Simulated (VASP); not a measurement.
A run of VASP 6.6.1:

INCAR

```
SYSTEM = Ru
PREC = Accurate
ENCUT = 520
EDIFF = 1E-6
ISMEAR = 0
SIGMA = 0.15
LREAL = .False.
LASPH = .True.
NELM = 80
ALGO = Fast
ISIF = 2
LWAVE = .False.
LCHARG = .False.
GGA = PS
NBANDS = 21
```

KPOINTS

```
regular mesh
0
Gamma
  24 24 12
  0 0 0
```

File POSCAR:

```
Ru
1.0
    2.7057993342      0.0000000000      0.0000000000
   -1.3528996671      2.3432909610      0.0000000000
    0.0000000000      0.0000000000      4.2819000000
Ru
2
Direct
    0.3119958209      0.6239916418      0.2500000000
    0.6666666667      0.3333333333      0.7500000000
```

Potentials or basis: VASP PAW PBE potentials, release 64 (Ru_pv).

The run is started by

```console
$ cat potpaw_PBE.64/Ru_pv/POTCAR > POTCAR
$ mpirun -np 1 vasp_std > vasp.out
```

Hardware: 1 thread of AMD EPYC 9R45 96-Core Processor (Zen 5), on a shared host.

Question: How long does it take, and how much memory?

Answer: Run time: 3.5 min on 1 thread of AMD EPYC 9R45 96-Core Processor (Zen 5), on a shared host, peak memory 0.51 GiB. Counts: scf iterations 13, k points 1099.
